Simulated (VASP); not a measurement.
# WS2 (l.a) in VASP: single point with LDA

Aim: the single point of WS2 (l.a) with LDA.

Program: VASP 6.6.1. These are calculated values, not measurements. Logs are shortened: lines on timing, memory, paths and dates and some standing lists are left out, and cuts for length are marked.

## 1. The cell of the first run

The cell holds a slab with vacuum, 3 atoms: a = 3.153 Å, b = 3.153 Å, c = 24.340 Å, α = 90.00°, β = 90.00°, γ = 120.00°.

## 2. Single point, LDA

The input, INCAR:

```
SYSTEM = WS2
ALGO = Normal
DIPOL = 0.5 0.5 0.373
EDIFF = 1E-6
ENCUT = 400
GGA = CA
GGA_COMPAT = .FALSE.
IDIPOL = 3
ISIF = 2
ISMEAR = 0
LASPH = .TRUE.
LCHARG = .FALSE.
LDIPOL = .TRUE.
LREAL = .FALSE.
LWAVE = .FALSE.
NBANDS = 20
NELM = 120
NELMDL = -8
PREC = Accurate
SIGMA = 0.04
```

The input, KPOINTS:

```
k-points
0
G
  12 12 1
  0 0 0
```

The input, POSCAR:

```
WS2
1.0
    3.1534345864      0.0000000000      0.0000000000
   -1.5767172932      2.7309544610      0.0000000000
    0.0000000000      0.0000000000     24.3400000000
S W
2 1
Direct
    0.6666666667      0.3333333333      0.3095221717
    0.6666666667      0.3333333333      0.4369323607
    0.3333333333      0.6666666667      0.3732291735
```

Potentials or basis: VASP PAW LDA potentials, release 64 (S, W_sv).

Command:

```
> cat potpaw_LDA.64/S/POTCAR potpaw_LDA.64/W_sv/POTCAR > POTCAR
> mpirun -np 1 vasp_std > vasp.out
```

OUTCAR:

```text
SYSTEM = WS2
   EDIFF = 1E-6
   ENCUT = 400
   GGA = CA
   ISIF = 2
   ISMEAR = 0
   LASPH = .TRUE.
   LREAL = .FALSE.
   NELM = 120
   NELMDL = -8
   PREC = Accurate

 ion  position               nearest neighbor table
   1  0.667  0.333  0.310-   3 2.39   3 2.39   3 2.39
   2  0.667  0.333  0.437-   3 2.39   3 2.39   3 2.39
   3  0.333  0.667  0.373-   2 2.39   2 2.39   2 2.39   1 2.39   1 2.39   1 2.39

  LATTYP: Found a hexagonal cell.
 ALAT       =     3.1534345864
 C/A-ratio  =     7.7185682256

  Lattice vectors:

 A1 = (   3.1534345864,   0.0000000000,   0.0000000000)
 A2 = (  -1.5767172932,   2.7309544610,   0.0000000000)
 A3 = (   0.0000000000,   0.0000000000,  24.3400000000)

Analysis of symmetry for initial positions (statically):
=====================================================================
 Subroutine PRICEL returns:
 Original cell was already a primitive cell.

 Routine SETGRP: Setting up the symmetry group for a
 hexagonal supercell.

 Subroutine GETGRP returns: Found 12 space group operations
 (whereof  6 operations were pure point group operations)
 out of a pool of 24 trial point group operations.

The static configuration has the point symmetry C_3v.
 The point group associated with its full space group is D_3h.

Analysis of symmetry for dynamics (positions and initial velocities):
=====================================================================
 Subroutine PRICEL returns:
 Original cell was already a primitive cell.

 Routine SETGRP: Setting up the symmetry group for a
 hexagonal supercell.

 Subroutine GETGRP returns: Found 12 space group operations
 (whereof  6 operations were pure point group operations)
 out of a pool of 24 trial point group operations.

The dynamic configuration has the point symmetry C_3v.
 The point group associated with its full space group is D_3h.

 Subroutine INISYM returns: Found 12 space group operations
 (whereof  6 operations are pure point group operations),
 and found     1 'primitive' translations

----------------------------------------------------------------------------------------

                                     Primitive cell

  volume of cell :     209.6133

  direct lattice vectors                    reciprocal lattice vectors
     3.153434586  0.000000000  0.000000000     0.317114553  0.183086173  0.000000000
    -1.576717293  2.730954461  0.000000000     0.000000000  0.366172345  0.000000000
     0.000000000  0.000000000 24.340000000     0.000000000  0.000000000  0.041084634

  length of vectors
     3.153434586  3.153434586 24.340000000     0.366172345  0.366172345  0.041084634

  position of ions in fractional coordinates (direct lattice)
     0.666666667  0.333333333  0.309522172
     0.666666667  0.333333333  0.436932361
     0.333333333  0.666666667  0.373229174

  ion indices of the primitive-cell ions
   primitive index   ion index
                 1           1
                 2           2
                 3           3

----------------------------------------------------------------------------------------

 KPOINTS: k-points

Automatic generation of k-mesh.
 Grid dimensions read from file:
 generate k-points for:   12   12    1

 Generating k-lattice:

  Cartesian coordinates                     Fractional coordinates (reciprocal lattice)
     0.026426213  0.015257181  0.000000000     0.083333333  0.000000000  0.000000000
     0.000000000  0.030514362  0.000000000     0.000000000  0.083333333  0.000000000
     0.000000000  0.000000000  0.041084634     0.000000000  0.000000000  1.000000000

  Length of vectors
     0.030514362  0.030514362  0.041084634

  Shift w.r.t. Gamma in fractional coordinates (k-lattice)
     0.000000000  0.000000000  0.000000000

 Subroutine IBZKPT returns following result:
 ===========================================

 Found     19 irreducible k-points:

 Following reciprocal coordinates:
            Coordinates               Weight
  0.000000  0.000000  0.000000      1.000000
  0.083333 -0.000000  0.000000      6.000000
  0.166667  0.000000  0.000000      6.000000
  0.250000  0.000000  0.000000      6.000000
  0.333333 -0.000000  0.000000      6.000000
  0.416667 -0.000000  0.000000      6.000000
[... 11 lines left out ...]
  0.333333  0.250000  0.000000     12.000000
  0.333333  0.333333  0.000000      2.000000
   k-points           NKPTS =     19   k-points in BZ     NKDIM =     19   number of bands    NBANDS=     20
   number of dos      NEDOS =    301   number of ions     NIONS =      3
   total plane-waves  NPLWV =  92160
   dimension x,y,z NGX =    24 NGY =   24 NGZ =  160
   dimension x,y,z NGXF=    48 NGYF=   48 NGZF=  320
   ions per type =               2   1
   NGX,Y,Z   is equivalent  to a cutoff of  12.65, 12.65, 10.93 a.u.
   NGXF,Y,Z  is equivalent  to a cutoff of  25.31, 25.31, 21.86 a.u.
 SYSTEM =  WS2
   PREC   = accura    normal or accurate (medium, high low for compatibility)
   ISTART =      0    job   : 0-new  1-cont  2-samecut
   ICHARG =      2    charge: 1-file 2-atom 10-const
   ISPIN  =      1    spin polarized calculation?
   LNONCOLLINEAR =      F non collinear calculations
   LSORBIT =      F    spin-orbit coupling
   LASPH  =      T    aspherical Exc in radial PAW
   ENCUT  =  400.0 eV  29.40 Ry    5.42 a.u.   5.14  5.14 39.69*2*pi/ulx,y,z
   NELM   =    120;   NELMIN=  2; NELMDL= -8     # of ELM steps
   EDIFF  = 0.1E-05   stopping-criterion for ELM
   LREAL  =      F    real-space projection
   EDIFFG = 0.1E-04   stopping-criterion for IOM
   NSW    =      0    number of steps for IOM
   IBRION =     -1    ionic relax: 0-MD 1-quasi-New 2-CG
   NFREE  =      0    steps in history (QN), initial steepest desc. (CG)
   ISIF   =      2    stress and relaxation
   ISYM   =      2    0-nonsym 1-usesym 2-fastsym
   POTIM  = 0.5000    time-step for ionic-motion
   TEBEG  =    0.0;   TEEND  =   0.0 temperature during run
   PSTRESS=    0.0 pullay stress
   NELECT =      26.0000    total number of electrons
   NUPDOWN=      -1.0000    fix difference up-down
   EMIN   =  10.00;   EMAX   =-10.00  energy-range for DOS
   EFERMI =   0.00;   METHOD = LEGACY
   ISMEAR =     0;   SIGMA  =   0.04  broadening in eV -4-tet -1-fermi 0-gaus
   EFERMI_NEDOS =   21; number of points for ismear=-14 and -15
   IALGO  =     38    algorithm
   IMIX   =      4    mixing-type and parameters
     AMIX     =   0.40;   BMIX     =  1.00
     AMIX_MAG =   1.60;   BMIX_MAG =  1.00
  volume/ion in A,a.u.               =      69.87       471.51
  Fermi-wavevector in a.u.,A,eV,Ry     =   0.816444  1.542855  9.069379  0.666581
  Thomas-Fermi vector in A             =   1.926713
   LORBIT       =      0    0 simple, 1 ext, 2 COOP (PROOUT), +10 PAW based schemes
   GGA     = CA    functional components
   LHFCALC =     F    Hartree Fock is set to
   AEXX    =    0.0000 exact exchange contribution
   IVDW    =     0    specifies the selected vdW correction
   LEPSILON=     F    determine dielectric tensor
   LRPA    =     F    only Hartree local field effects (RPA)
 non-spin polarized calculation
 Gauss-broadening in eV      SIGMA  =   0.04
  energy-cutoff  :      400.00
  volume of cell :      209.61
 maximum number of plane-waves:      3833
 NGX is ok and might be reduce to    24
   NGX = 11   NGY = 11   NGZ = 79

 dipolmoment           0.000000      0.000000     -0.000002 electrons x Angstroem

 number of electron      25.9999999 magnetization

 dipolmoment           0.000000      0.000000      0.000632 electrons x Angstroem

 Free energy of the ion-electron system (eV)
  ---------------------------------------------------
  ext. energy  EPLUGINS =         0.00000000
  ---------------------------------------------------
  free energy    TOTEN  =       -26.14525172 eV

  energy without entropy =      -26.14525172  energy(sigma->0) =      -26.14525172

 E-fermi :  -2.6023     XC(G=0):  -3.2670

 val. band max:       -2.7689604247   @ k =   0.3333   0.3333   0.0000
 cond. band min:      -0.9009309122   @ k =   0.3333   0.3333   0.0000
 fundamental gap:      1.8680295125
 Fermi energy:        -2.6023267320

 k-point     1 :       0.0000    0.0000    0.0000
  band No.  band energies     occupation
      1     -76.2370      2.00000
      2     -40.7776      2.00000
      3     -40.5887      2.00000
      4     -40.5887      2.00000
      5     -17.5792      2.00000
      6     -15.8287      2.00000
[... 12 lines left out ...]
     19       2.8350      0.00000
     20       3.0268      0.00000

 k-point     2 :       0.0833   -0.0000    0.0000
  band No.  band energies     occupation
      1     -76.2357      2.00000
      2     -40.7729      2.00000
      3     -40.6149      2.00000
      4     -40.5948      2.00000
      5     -17.4584      2.00000
      6     -15.7869      2.00000
[... 12 lines left out ...]
     19       2.9742      0.00000
     20       3.3412      0.00000

 k-point     3 :       0.1667    0.0000    0.0000
  band No.  band energies     occupation
      1     -76.2320      2.00000
      2     -40.7599      2.00000
      3     -40.6856      2.00000
      4     -40.6112      2.00000
      5     -17.1146      2.00000
      6     -15.6684      2.00000
[... 12 lines left out ...]
     19       3.3752      0.00000
     20       3.9079      0.00000

 k-point     4 :       0.2500    0.0000    0.0000
  band No.  band energies     occupation
      1     -76.2270      2.00000
      2     -40.7809      2.00000
      3     -40.7422      2.00000
      4     -40.6336      2.00000
      5     -16.6036      2.00000
      6     -15.4944      2.00000
[... 314 lines left out ...]
 k-point    18 :       0.3333    0.2500    0.0000
  band No.  band energies     occupation
      1     -76.2152      2.00000
      2     -40.9021      2.00000
      3     -40.7881      2.00000
      4     -40.7001      2.00000
      5     -15.0912      2.00000
      6     -14.9572      2.00000
[... 12 lines left out ...]
     19       5.1039      0.00000
     20       6.3700      0.00000

 k-point    19 :       0.3333    0.3333    0.0000
  band No.  band energies     occupation
      1     -76.2145      2.00000
      2     -40.8725      2.00000
      3     -40.8336      2.00000
      4     -40.6977      2.00000
      5     -14.9917      2.00000
      6     -14.9132      2.00000
[... 12 lines left out ...]
     19       4.4141      0.00000
     20       6.5373      0.00000

------------------------ aborting loop because EDIFF is reached ----------------------------------------

 vacuum level on the upper side and lower side of the slab       (xc-potential included)        -0.002        -0.014

  FORCE on cell =-STRESS in cart. coord.  units (eV):
  Direction    XX          YY          ZZ          XY          YZ          ZX
  --------------------------------------------------------------------------------------
  -------------------------------------------------------------------------------------
  Total       -0.7699238     -0.7699238      0.0978213      0.0000000      0.0000000      0.0000000
  in kB       -5.8849052     -5.8849052      0.7476965      0.0000000      0.0000000      0.0000000
  external PRESSURE =      -3.6740379 kB  Pullay stress =       0.0000000 kB

 VOLUME and BASIS-vectors are now :
 -----------------------------------------------------------------------------
  energy-cutoff  :      400.00
  volume of cell :      209.61
      direct lattice vectors                 reciprocal lattice vectors
     3.153434586  0.000000000  0.000000000     0.317114553  0.183086173  0.000000000
    -1.576717293  2.730954461  0.000000000     0.000000000  0.366172345  0.000000000
     0.000000000  0.000000000 24.340000000     0.000000000  0.000000000  0.041084634

 POSITION                                       TOTAL-FORCE (eV/Angst)
 -----------------------------------------------------------------------------------
      1.57672      0.91032      7.53377         0.000000      0.000000     -0.040435
      1.57672      0.91032     10.63493         0.000000     -0.000000      0.040435
     -0.00000      1.82064      9.08440         0.000000     -0.000000     -0.000000
 -----------------------------------------------------------------------------------
    total drift:                               -0.000000      0.000000      0.094139

  FREE ENERGIE OF THE ION-ELECTRON SYSTEM (eV)
  ---------------------------------------------------
  free  energy   TOTEN  =       -26.1452517239 eV

  energy  without entropy=      -26.1452517239  energy(sigma->0) =      -26.14525172

 vacuum level on the upper side and lower side of the slab         3.206         3.192
```

Wall time 43 s (1 thread of Intel Xeon 6975P-C (Granite Rapids), shared host); peak memory 0.24 GiB.

What came out:

```
Free energy            : -26.1453 eV
Largest force          : 0.040 eV/Å
Band gap on the k mesh : 1.87 eV, direct
```

Forces in eV/Å, atoms in the order of the input:
```
S    0.000  0.000 -0.040
S    0.000  0.000  0.040
W    0.000  0.000  0.000
```

Levels at points of the mesh, in eV from the valence-band top:
```csv
k point,band 11,band 12,band 13,band 14,band 15,band 16
"(0.00, 0.00, 0.00)",-1.63,-1.63,-0.03,2.99,2.99,3.22
"(0.50, 0.00, 0.00)",-2.07,-1.19,-0.89,2.95,3.41,4.11
```

Caveat: spin-orbit coupling is left out, which moves the levels of the heavy elements.
